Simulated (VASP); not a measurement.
Here is a VASP 6.6.1 calculation.

The input INCAR:

```
SYSTEM = Cr
PREC     = Accurate       ! precision mode
ENCUT    = 520            ! plane-wave cutoff, eV
EDIFF    = 1E-6           ! SCF threshold, eV
ISMEAR   = -1             ! smearing method
SIGMA    = 0.1            ! smearing width, eV
LREAL    = .False.        ! projectors in reciprocal space
LASPH    = .True.         ! aspherical terms in the spheres
NELM     = 80             ! most SCF steps
ALGO     = Normal         ! electronic algorithm
ISIF     = 2              ! what is computed and relaxed
LWAVE    = .False.        ! write WAVECAR
LCHARG   = .False.        ! write CHGCAR
GGA      = B5             ! functional
ALDAX    = 1.0          
AGGAX    = 1.0          
AGGAC    = 1.0          
ALDAC    = 0.0          
NBANDS   = 12             ! bands
```

Contents of KPOINTS:

```
regular mesh
0
Gamma
  22 22 22
  0 0 0
```

Contents of POSCAR:

```
Cr
1.0
    2.3675941668      0.0000000000      0.0000000000
    0.0000000000      2.3675941668      0.0000000000
    0.0000000000      0.0000000000      2.3675941668
Cr
1
Direct
    0.0000000000      0.0000000000      0.0000000000
```

Potentials or basis: VASP PAW PBE potentials, release 64 (Cr_pv).

Command:

```console
$ cat potpaw_PBE.64/Cr_pv/POTCAR > POTCAR
$ mpirun -np 1 vasp_std > vasp.out
```

**Question.** What does it give for the band gap on the k mesh?

**Answer.** Zero (band 6 reaches 10.69 eV, above the bottom of band 7 at 9.06 eV).

**Question.** What does it give for the pressure?

**Answer.** 0.3 GPa.

Caveat: the PAW data sets were made with another functional, which shifts forces and pressure a little; the run has no spin polarisation. Spin polarisation is off, so any magnetic state and its effect on volume and gap are missing.

The BLYP single point behind this took 15 s of wall time on one MPI rank of Intel Xeon 6975P-C (Granite Rapids). The host was shared with other jobs, which can slow a run.
